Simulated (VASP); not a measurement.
# HfB in VASP: notebook

The runs below take HfB through single point, with PBEsol.

Everything below comes from runs of VASP 6.6.1. Logs are shortened: lines on timing, memory, paths and dates and some standing lists are left out, and cuts for length are marked.

## (1) The cell of the first run

Symmetry: I4/mmm, No. 139, tetragonal system. The conventional cell has a = 3.436 Å, b = 3.436 Å, c = 4.745 Å, α = 90.00°, β = 90.00°, γ = 90.00°. Within 3.1 Å of Hf (site symmetry 4/mmm) lie 6 B at 2.37 to 2.43 Å. Within 3.1 Å of B (site symmetry 4/mmm) lie 6 Hf at 2.37 to 2.43 Å.

## (2) Single point, PBEsol (biaxial strain in the a-b plane: +1.5 %)

File INCAR:

```
PREC = Accurate ; ENCUT = 520
EDIFF = 1E-6 ; ISMEAR = 0
SIGMA = 0.1 ; LREAL = False
LASPH = True ; NELM = 80
ALGO = Normal ; ISIF = 2
LWAVE = False ; LCHARG = False
GGA = PS ; NBANDS = 21
```

File KPOINTS:

```
Automatic mesh
0
Gamma
  16 16 12
```

File POSCAR:

```
HfB
1.0
    2.4298569207      2.4298569207      0.0000000000
   -2.4298569207      2.4298569207      0.0000000000
    0.0000000000      0.0000000000      4.7448043516
Hf B
2 2
Direct
    0.5000000000      0.5000000000      0.0000000000
    0.0000000000      0.0000000000      0.5000000000
    0.0000000000      0.0000000000      0.0000000000
    0.5000000000      0.5000000000      0.5000000000
```

Potentials or basis: VASP PAW PBE potentials, release 64 (Hf_pv, B).

Started as:

```
$ cat potpaw_PBE.64/Hf_pv/POTCAR potpaw_PBE.64/B/POTCAR > POTCAR
$ mpirun -np 1 vasp_std > vasp.out
```

OUTCAR:

```text
PREC = Accurate
   ENCUT = 520
   EDIFF = 1E-6
   ISMEAR = 0
   LREAL = False
   LASPH = True
   NELM = 80
   ISIF = 2
   GGA = PS

 ion  position               nearest neighbor table
   1  0.500  0.500  0.000-   4 2.37   4 2.37   3 2.43   3 2.43   3 2.43   3 2.43   2 3.40   2 3.40
                             2 3.40   2 3.40   2 3.40   2 3.40   2 3.40   2 3.40
   2  0.000  0.000  0.500-   3 2.37   3 2.37   4 2.43   4 2.43   4 2.43   4 2.43   1 3.40   1 3.40
                             1 3.40   1 3.40   1 3.40   1 3.40   1 3.40   1 3.40
   3  0.000  0.000  0.000-   2 2.37   2 2.37   1 2.43   1 2.43   1 2.43   1 2.43
   4  0.500  0.500  0.500-   1 2.37   1 2.37   2 2.43   2 2.43   2 2.43   2 2.43

  LATTYP: Found a simple tetragonal cell.
 ALAT       =     3.4363366119
 C/A-ratio  =     1.3807740299

  Lattice vectors:

 A1 = (   2.4298569207,   2.4298569207,   0.0000000000)
 A2 = (  -2.4298569207,   2.4298569207,   0.0000000000)
 A3 = (   0.0000000000,   0.0000000000,   4.7448043516)

Analysis of symmetry for initial positions (statically):
=====================================================================
 Subroutine PRICEL returns following result:

  LATTYP: Found a body centered tetragonal cell.
 ALAT       =     3.4363366119
 C/A-ratio  =     1.3807740299

  Lattice vectors:

 A1 = (   0.0000000000,  -2.4298569207,  -2.3724021758)
 A2 = (   0.0000000000,   2.4298569207,  -2.3724021758)
 A3 = (   2.4298569207,   0.0000000000,   2.3724021758)

   2 primitive cells build up your supercell.

 Routine SETGRP: Setting up the symmetry group for a
 simple tetragonal supercell.

 Subroutine GETGRP returns: Found 16 space group operations
 (whereof 16 operations were pure point group operations)
 out of a pool of 16 trial point group operations.

The static configuration has the point symmetry D_4h.

Analysis of symmetry for dynamics (positions and initial velocities):
=====================================================================
 Subroutine PRICEL returns following result:

  LATTYP: Found a body centered tetragonal cell.
 ALAT       =     3.4363366119
 C/A-ratio  =     1.3807740299

  Lattice vectors:

 A1 = (   0.0000000000,  -2.4298569207,  -2.3724021758)
 A2 = (   0.0000000000,   2.4298569207,  -2.3724021758)
 A3 = (   2.4298569207,   0.0000000000,   2.3724021758)

   2 primitive cells build up your supercell.

 Routine SETGRP: Setting up the symmetry group for a
 simple tetragonal supercell.

 Subroutine GETGRP returns: Found 16 space group operations
 (whereof 16 operations were pure point group operations)
 out of a pool of 16 trial point group operations.

The dynamic configuration has the point symmetry D_4h.

 Subroutine INISYM returns: Found 16 space group operations
 (whereof 16 operations are pure point group operations),
 and found     2 'primitive' translations

----------------------------------------------------------------------------------------

                                     Primitive cell

  volume of cell :      28.0143

  direct lattice vectors                    reciprocal lattice vectors
     0.000000000 -2.429856921 -2.372402176     0.205773433 -0.205773433 -0.210756846
     0.000000000  2.429856921 -2.372402176     0.205773433  0.205773433 -0.210756846
     2.429856921  0.000000000  2.372402176     0.411546866  0.000000000  0.000000000

  length of vectors
     3.395952994  3.395952994  3.395952994     0.359310255  0.359310255  0.411546866

  position of ions in fractional coordinates (direct lattice)
     0.500000000  0.500000000  0.000000000
     0.000000000  0.000000000  0.000000000

  ion indices of the primitive-cell ions
   primitive index   ion index
                 1           1
                 2           4

----------------------------------------------------------------------------------------

 KPOINTS: Automatic mesh

Automatic generation of k-mesh.
 Grid dimensions read from file:
 generate k-points for:   16   16   12

 Generating k-lattice:

  Cartesian coordinates                     Fractional coordinates (reciprocal lattice)
     0.012860840  0.012860840  0.000000000     0.062500000  0.000000000  0.000000000
    -0.012860840  0.012860840  0.000000000     0.000000000  0.062500000  0.000000000
     0.000000000  0.000000000  0.017563070     0.000000000  0.000000000  0.083333333

  Length of vectors
     0.018187974  0.018187974  0.017563070

  Shift w.r.t. Gamma in fractional coordinates (k-lattice)
     0.000000000  0.000000000  0.000000000

 Subroutine IBZKPT returns following result:
 ===========================================

 Found    315 irreducible k-points:

 Following reciprocal coordinates:
            Coordinates               Weight
  0.000000  0.000000  0.000000      1.000000
  0.062500  0.000000  0.000000      4.000000
  0.125000  0.000000  0.000000      4.000000
  0.187500  0.000000  0.000000      4.000000
  0.250000  0.000000  0.000000      4.000000
  0.312500  0.000000  0.000000      4.000000
[... 16 lines left out ...]
  0.437500  0.125000  0.000000      8.000000
  0.500000  0.125000  0.000000      4.000000
 [... further k-points ...]
   k-points           NKPTS =    315   k-points in BZ     NKDIM =    315   number of bands    NBANDS=     21
   number of dos      NEDOS =    301   number of ions     NIONS =      4
   total plane-waves  NPLWV =  28224
   dimension x,y,z NGX =    28 NGY =   28 NGZ =   36
   dimension x,y,z NGXF=    56 NGYF=   56 NGZF=   72
   ions per type =               2   2
   NGX,Y,Z   is equivalent  to a cutoff of  13.55, 13.55, 12.61 a.u.
   NGXF,Y,Z  is equivalent  to a cutoff of  27.09, 27.09, 25.23 a.u.
 SYSTEM =  unknown system
   PREC   = accura    normal or accurate (medium, high low for compatibility)
   ISTART =      0    job   : 0-new  1-cont  2-samecut
   ICHARG =      2    charge: 1-file 2-atom 10-const
   ISPIN  =      1    spin polarized calculation?
   LNONCOLLINEAR =      F non collinear calculations
   LSORBIT =      F    spin-orbit coupling
   LASPH  =      T    aspherical Exc in radial PAW
   ENCUT  =  520.0 eV  38.22 Ry    6.18 a.u.   6.39  6.39  8.82*2*pi/ulx,y,z
   NELM   =     80;   NELMIN=  2; NELMDL= -5     # of ELM steps
   EDIFF  = 0.1E-05   stopping-criterion for ELM
   LREAL  =      F    real-space projection
   EDIFFG = 0.1E-04   stopping-criterion for IOM
   NSW    =      0    number of steps for IOM
   IBRION =     -1    ionic relax: 0-MD 1-quasi-New 2-CG
   NFREE  =      0    steps in history (QN), initial steepest desc. (CG)
   ISIF   =      2    stress and relaxation
   ISYM   =      2    0-nonsym 1-usesym 2-fastsym
   POTIM  = 0.5000    time-step for ionic-motion
   TEBEG  =    0.0;   TEEND  =   0.0 temperature during run
   PSTRESS=    0.0 pullay stress
   NELECT =      26.0000    total number of electrons
   NUPDOWN=      -1.0000    fix difference up-down
   EMIN   =  10.00;   EMAX   =-10.00  energy-range for DOS
   EFERMI =   0.00;   METHOD = LEGACY
   ISMEAR =     0;   SIGMA  =   0.10  broadening in eV -4-tet -1-fermi 0-gaus
   EFERMI_NEDOS =   21; number of points for ismear=-14 and -15
   IALGO  =     38    algorithm
   IMIX   =      4    mixing-type and parameters
     AMIX     =   0.40;   BMIX     =  1.00
     AMIX_MAG =   1.60;   BMIX_MAG =  1.00
  volume/ion in A,a.u.               =      14.01        94.52
  Fermi-wavevector in a.u.,A,eV,Ry     =   1.267446  2.395125 21.856654  1.606419
  Thomas-Fermi vector in A             =   2.400593
   LORBIT       =      0    0 simple, 1 ext, 2 COOP (PROOUT), +10 PAW based schemes
   GGA     = PS    functional components
   LHFCALC =     F    Hartree Fock is set to
   AEXX    =    0.0000 exact exchange contribution
   IVDW    =     0    specifies the selected vdW correction
   LEPSILON=     F    determine dielectric tensor
   LRPA    =     F    only Hartree local field effects (RPA)
 non-spin polarized calculation
 Gauss-broadening in eV      SIGMA  =   0.10
  energy-cutoff  :      520.00
  volume of cell :       56.03
 maximum number of plane-waves:      1524
 NGX is ok and might be reduce to    28
   NGX = 13   NGY = 13   NGZ = 17

 number of electron      26.0000001 magnetization

 Free energy of the ion-electron system (eV)
  ---------------------------------------------------
  ext. energy  EPLUGINS =         0.00000000
  ---------------------------------------------------
  free energy    TOTEN  =       -36.78934093 eV

  energy without entropy =      -36.78021643  energy(sigma->0) =      -36.78477868

 E-fermi :   4.2219     XC(G=0): -11.8065

 val. band max:        4.2204013262   @ k =   0.3125   0.1875   0.0000
 cond. band min:       4.2246579750   @ k =   0.1875   0.1250   0.2500
 fundamental gap:      0.0042566488
 Fermi energy:         4.2218938328

 k-point     1 :       0.0000    0.0000    0.0000
  band No.  band energies     occupation
      1     -25.1313      2.00000
      2     -24.8925      2.00000
      3     -24.8925      2.00000
      4     -24.7155      2.00000
      5     -24.7155      2.00000
      6     -24.7090      2.00000
[... 13 lines left out ...]
     20       8.0350      0.00000
     21       9.6596      0.00000

 k-point     2 :       0.0625    0.0000    0.0000
  band No.  band energies     occupation
      1     -25.1265      2.00000
      2     -24.8994      2.00000
      3     -24.8898      2.00000
      4     -24.7261      2.00000
      5     -24.7161      2.00000
      6     -24.7123      2.00000
[... 13 lines left out ...]
     20       8.8638      0.00000
     21       9.9533      0.00000

 k-point     3 :       0.1250    0.0000    0.0000
  band No.  band energies     occupation
      1     -25.1126      2.00000
      2     -24.9188      2.00000
      3     -24.8818      2.00000
      4     -24.7565      2.00000
      5     -24.7222      2.00000
      6     -24.7182      2.00000
[... 13 lines left out ...]
     20      10.0163      0.00000
     21      10.6906      0.00000
[... 457 lines left out ...]
 k-point    23 :       0.4375    0.1250    0.0000
  band No.  band energies     occupation
      1     -25.0430      2.00000
      2     -25.0129      2.00000
      3     -24.9373      2.00000
      4     -24.8609      2.00000
      5     -24.8145      2.00000
      6     -24.7822      2.00000
[... 13 lines left out ...]
     20      11.0041      0.00000
     21      11.4539      0.00000

 k-point    24 :       0.5000    0.1250    0.0000
  band No.  band energies     occupation
      1     -25.0363      2.00000
      2     -25.0363      2.00000
      3     -24.8984      2.00000
      4     -24.8984      2.00000
      5     -24.7973      2.00000
      6     -24.7973      2.00000
[... 13 lines left out ...]
     20      10.8621      0.00000
     21      11.5385      0.00000

 [... further k-points ...]

------------------------ aborting loop because EDIFF is reached ----------------------------------------

  FORCE on cell =-STRESS in cart. coord.  units (eV):
  Direction    XX          YY          ZZ          XY          YZ          ZX
  --------------------------------------------------------------------------------------
  -------------------------------------------------------------------------------------
  Total       -2.0784792     -2.0784792      0.8140403      0.0000000     -0.0000000      0.0000000
  in kB      -59.4355871    -59.4355871     23.2780586      0.0000000     -0.0000000      0.0000000
  external PRESSURE =     -31.8643719 kB  Pullay stress =       0.0000000 kB

 VOLUME and BASIS-vectors are now :
 -----------------------------------------------------------------------------
  energy-cutoff  :      520.00
  volume of cell :       56.03
      direct lattice vectors                 reciprocal lattice vectors
     2.429856921  2.429856921  0.000000000     0.205773433  0.205773433  0.000000000
    -2.429856921  2.429856921  0.000000000    -0.205773433  0.205773433  0.000000000
     0.000000000  0.000000000  4.744804352     0.000000000  0.000000000  0.210756846

 POSITION                                       TOTAL-FORCE (eV/Angst)
 -----------------------------------------------------------------------------------
      0.00000      2.42986      0.00000        -0.000000      0.000000     -0.000000
      0.00000      0.00000      2.37240         0.000000     -0.000000     -0.000000
      0.00000      0.00000      0.00000         0.000000      0.000000     -0.000000
      0.00000      2.42986      2.37240         0.000000      0.000000      0.000000
 -----------------------------------------------------------------------------------
    total drift:                               -0.000000      0.000000     -0.000000

  FREE ENERGIE OF THE ION-ELECTRON SYSTEM (eV)
  ---------------------------------------------------
  free  energy   TOTEN  =       -36.7893409347 eV

  energy  without entropy=      -36.7802164276  energy(sigma->0) =      -36.78477868
```

It took 4.9 min on 1 thread of Intel Xeon 8259CL, shared host; peak memory 0.43 GiB.

Results:

```
Free energy            : -36.7893 eV
Pressure               : -3.2 GPa
Band gap on the k mesh : zero (bands 13 and 14 overlap by 3.37 eV)
```

Levels at points of the mesh, in eV from the Fermi level:
```
           k point  band 9  band 10  band 11  band 12  band 13  band 14  band 15  band 16  band 17  band 18
(0.00, 0.00, 0.00)   -1.06    -0.87     1.86     1.86     1.92     1.92     2.17     3.57     3.58     3.58
(0.50, 0.00, 0.00)   -2.74    -2.74    -0.98    -0.98    -0.72    -0.72     4.04     4.04     5.80     5.80
(0.50, 0.50, 0.00)   -1.31    -1.31    -0.84    -0.84     2.01     2.01     2.07     2.07     5.38     5.38
(0.00, 0.00, 0.50)   -1.65    -1.65     0.34     0.34     1.19     1.19     1.19     1.19     4.41     4.41
(0.50, 0.00, 0.50)   -4.41    -4.41    -1.21    -1.21    -1.14    -1.14     5.57     5.57     5.75     5.75
(0.50, 0.50, 0.50)   -1.46    -1.46    -1.46    -1.46    -1.36    -1.36     5.12     5.12     5.12     5.12
```

Caveat: the cell differs from its parent crystal (biaxial strain in the a-b plane: +1.5 %); the cell stands under tension; the PAW data sets were made with another functional, which shifts forces and pressure a little; spin-orbit coupling is left out, which moves the levels of the heavy elements.

## (3) Single point, PBEsol (biaxial strain in the a-b plane: +1.5 %, then relaxed in part)

File INCAR:

```
PREC = Accurate
ENCUT = 520
EDIFF = 1E-6
ISMEAR = 0
SIGMA = 0.1
LREAL = False
LASPH = True
NELM = 80
ALGO = Normal
ISIF = 2
LWAVE = False
LCHARG = False
GGA = PS
NBANDS = 21
```

File KPOINTS:

```
regular mesh
0
Gamma
  16 16 12
```

Edit POSCAR of step 2 so:

```diff
@@ -4,3 +4,3 @@
    -2.4298569207      2.4298569207      0.0000000000
-    0.0000000000      0.0000000000      4.7448043516
+    0.0000000000      0.0000000000      4.7670404845
 Hf B
```

Potentials or basis: VASP PAW PBE potentials, release 64 (Hf_pv, B).

Started as:

```
$ cat potpaw_PBE.64/Hf_pv/POTCAR potpaw_PBE.64/B/POTCAR > POTCAR
$ mpirun -np 1 vasp_std > vasp.out
```

Run time: 4.9 min. Hardware: 1 thread of Intel Xeon 8259CL, shared host; peak memory 0.43 GiB.

The run converged. Its results:

* Free energy: -36.7916 eV
* Pressure: -4.0 GPa
* Band gap on the k mesh: zero (bands 13 and 14 overlap by 3.33 eV)

Stress tensor (GPa, compression positive):
```
-6.21  0.00  0.00
 0.00 -6.21  0.00
 0.00  0.00  0.32
```

Levels at points of the mesh, in eV from the Fermi level:
```
           k point  band 10  band 11  band 12  band 13  band 14  band 15  band 16  band 17
(0.00, 0.00, 0.00)    -0.86     1.87     1.87     1.93     1.93     2.13     3.58     3.58
(0.50, 0.00, 0.00)    -2.74    -1.01    -1.01    -0.72    -0.72     4.04     4.04     5.79
(0.50, 0.50, 0.00)    -1.31    -0.83    -0.83     1.99     1.99     2.03     2.03     5.36
(0.00, 0.00, 0.50)    -1.65     0.34     0.34     1.21     1.21     1.21     1.21     4.40
(0.50, 0.00, 0.50)    -4.42    -1.19    -1.19    -1.14    -1.14     5.56     5.56     5.70
(0.50, 0.50, 0.50)    -1.44    -1.44    -1.44    -1.34    -1.34     5.05     5.05     5.05
```

Caveat: the cell differs from its parent crystal (biaxial strain in the a-b plane: +1.5 %, then relaxed in part); the cell stands under tension; the PAW data sets were made with another functional, which shifts forces and pressure a little; spin-orbit coupling is left out, which moves the levels of the heavy elements.

## (4) Single point, PBEsol (shear of c along a, cell held: +6.0 %)

File INCAR:

```
ALGO     = Normal         # electronic algorithm
EDIFF    = 1E-6           # SCF threshold, eV
ENCUT    = 520            # plane-wave cutoff, eV
GGA      = PS             # functional
ISIF     = 2              # what is computed and relaxed
ISMEAR   = 0              # smearing method
LASPH    = True           # aspherical terms in the spheres
LCHARG   = False          # write CHGCAR
LREAL    = False          # projectors in reciprocal space
LWAVE    = False          # write WAVECAR
NBANDS   = 21             # bands
NELM     = 80             # most SCF steps
PREC     = Accurate       # precision mode
SIGMA    = 0.1            # smearing width, eV
```

File KPOINTS:

```
k-points
0
Gamma
  16 16 12
```

File POSCAR:

```
HfB
1.0
    2.3939476943      2.3939476943      0.0000000000
   -2.3939476943      2.3939476943      0.0000000000
    0.2031331978      0.2031331978      4.7878953885
Hf B
2 2
Direct
    0.5000000000      0.5000000000      0.0000000000
    0.0000000000      0.0000000000      0.5000000000
    0.0000000000      0.0000000000      0.0000000000
    0.5000000000      0.5000000000      0.5000000000
```

Started as:

```
$ cat potpaw_PBE.64/Hf_pv/POTCAR potpaw_PBE.64/B/POTCAR > POTCAR
$ mpirun -np 1 vasp_std > vasp.out
```

Run time: 17 min. Hardware: 1 thread of Intel Xeon 8259CL, shared host; peak memory 0.9 GiB.

Results (log left out):

* Free energy: -36.7869 eV
* Pressure: 0.3 GPa
* Band gap on the k mesh: zero (bands 13 and 14 overlap by 3.30 eV)

Stress tensor (GPa, compression positive):
```
 0.30 -0.31 -2.43
-0.31  0.30 -2.43
-2.43 -2.43  0.21
```

Levels at points of the mesh, in eV from the Fermi level:
```tsv
k point	band 11	band 12	band 13	band 14	band 15	band 16
(0.00, 0.00, 0.00)	1.60	1.97	2.01	2.05	2.41	3.41
(0.50, 0.00, 0.00)	-1.11	-1.11	-0.78	-0.78	4.18	4.18
(0.00, 0.50, 0.00)	-1.14	-1.14	-0.78	-0.78	4.15	4.15
(0.50, 0.50, 0.00)	-0.93	-0.93	1.75	1.75	2.29	2.29
(0.00, 0.00, 0.50)	0.23	0.23	1.37	1.37	1.43	1.43
(0.50, 0.00, 0.50)	-1.62	-1.31	-1.13	-0.79	5.38	5.67
(0.00, 0.50, 0.50)	-1.48	-1.48	-0.92	-0.92	5.27	5.27
(0.50, 0.50, 0.50)	-1.37	-1.37	-1.28	-1.28	4.91	4.91
```

Caveat: the cell differs from its parent crystal (shear of c along a, cell held: +6.0 %); the PAW data sets were made with another functional, which shifts forces and pressure a little; spin-orbit coupling is left out, which moves the levels of the heavy elements.

## (5) Overview

| cell | gap on the mesh (eV) | pressure (GPa) |
| --- | --- | --- |
| a = 3.436, b = 3.436, c = 4.745 Å, 4 atoms | none | -3.2 |
| a = 3.436, b = 3.436, c = 4.767 Å, 4 atoms | none | -4.0 |
| a = 3.386, b = 3.386, c = 4.797 Å, angles 90.0, 86.6, 90.0°, 4 atoms | none | 0.3 |

Alike in all rows: task single point; level PBEsol; potentials or basis VASP PAW PBE potentials, release 64 (Hf_pv, B); no spin polarisation; k mesh 16 × 16 × 12; cutoff (eV) 520; smearing gaussian 0.1 eV.

Caveats: the PAW data sets were made with another functional, which shifts forces and pressure a little; spin-orbit coupling is left out, which moves the levels of the heavy elements; the cell stands under tension (at least some runs).

Total energies depend on the potentials used, so only differences within one code and one set of settings carry meaning.
